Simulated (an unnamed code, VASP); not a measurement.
# One calculation of BaTiO3, two programs

Contents of INCAR:

```
SYSTEM = BaTiO3
ALGO = Normal
EDIFF = 1E-6
ENCUT = 1340
GGA = PE
GGA_COMPAT = .FALSE.
ISIF = 2
ISMEAR = 0
LASPH = .TRUE.
LCHARG = .FALSE.
LREAL = .FALSE.
LWAVE = .FALSE.
NBANDS = 28
NELM = 120
PREC = Accurate
SIGMA = 0.05
```

Contents of KPOINTS:

```
k-points
0
G
  8 8 8
  0 0 0
```

POSCAR

```
BaTiO3
1.0
    4.0192318613      0.0000000000      0.0000000000
    0.0000000000      4.0192318613      0.0000000000
    0.0000000000      0.0000000000      4.0192813205
Ba Ti O
1 1 3
Direct
    0.0000000000      0.0000000000      0.0000000000
    0.5000000000      0.5000000000      0.5000000000
    0.5395844358      0.4604155642      0.0000000000
    0.5395844358     -0.0395844358      0.5000000000
    0.0395844358      0.4604155642      0.5000000000
```

Input for the unnamed code:

```yaml
crystal:
  lattice:
    - [4.0192318613, 0.0, 0.0]
    - [0.0, 4.0192318613, 0.0]
    - [0.0, 0.0, 4.0192813205]
  atoms:
    - { symbol: Ba, position: [0.0, 0.0, 0.0] }
    - { symbol: Ti, position: [0.5, 0.5, 0.5] }
    - { symbol: O, position: [0.5395844358, 0.4604155642, 0.0] }
    - { symbol: O, position: [0.5395844358, -0.0395844358, 0.5] }
    - { symbol: O, position: [0.0395844358, 0.4604155642, 0.5] }
basis:
  ecutwfc: 420
kpoints:
  mp_grid: { grid: [8, 8, 8] }
hamiltonian:
  xc: pbe
scf:
  occupations: { method: gaussian, width: 0.05 }
output:
  forces: true
  stress: true
  eigenvalues: true
```

Change from the starting cell: all O atoms moved +0.225 Å, as atom 3 along Cartesian [1 -1 0].

Alike in both runs: task single point; functional PBE; k mesh 8 × 8 × 8; occupations gaussian, width 0.05 eV; no spin polarisation.

|  | VASP | unnamed code |
| --- | --- | --- |
| version | VASP 6.6.1 | unnamed code |
| potentials or method | VASP PAW PBE potentials, release 64 (Ba_sv, Ti_sv, O_h) | scalar-relativistic, plane waves, PAW |
| plane-wave cutoff (eV) | 1340 | 420 |
| valence electrons in the cell | 40 | 40 |

The unnamed code gave:

| Property | Result |
| --- | --- |
| gap on the k mesh at the Fermi level (eV) | 2.29 |
| least direct gap on the mesh (eV) | 2.69 |
| pressure (GPa) | 3.3 |
| traceless stress, the component that is largest in VASP (GPa) | -2.25 |
| rms of the force components (eV/Å) | 0.235 |

Task: Which values does VASP return?

Result: gap on the k mesh at the Fermi level (eV): 2.25; least direct gap on the mesh (eV): 2.68; pressure (GPa): 4.9; traceless stress, the component that is largest in VASP (GPa): -2.30; rms of the force components (eV/Å): 0.275.

Atom by atom the forces differ by 0.045 eV/Å (rms over components).

Neither program's run includes spin-orbit coupling.

How long it took:

|  | unnamed code | VASP |
| --- | --- | --- |
| wall time | 26 s | not given |
| run on | 1 thread | 1 core |
| processor | AMD EPYC 7R43 (Zen 3) | Intel Xeon 6975P-C (Granite Rapids) |
| launch command | `dft run input.yaml --threads 1 --pin off --max-ram 2560MiB --backend cpu --events-out ev --progress --plain --runs-dir out` | `mpirun -np 1 vasp_std > vasp.out` |

Each time is that of a single run on a host shared with other jobs, which can slow it. A run may also have computed things that aren't shown. The unnamed code was a development build.
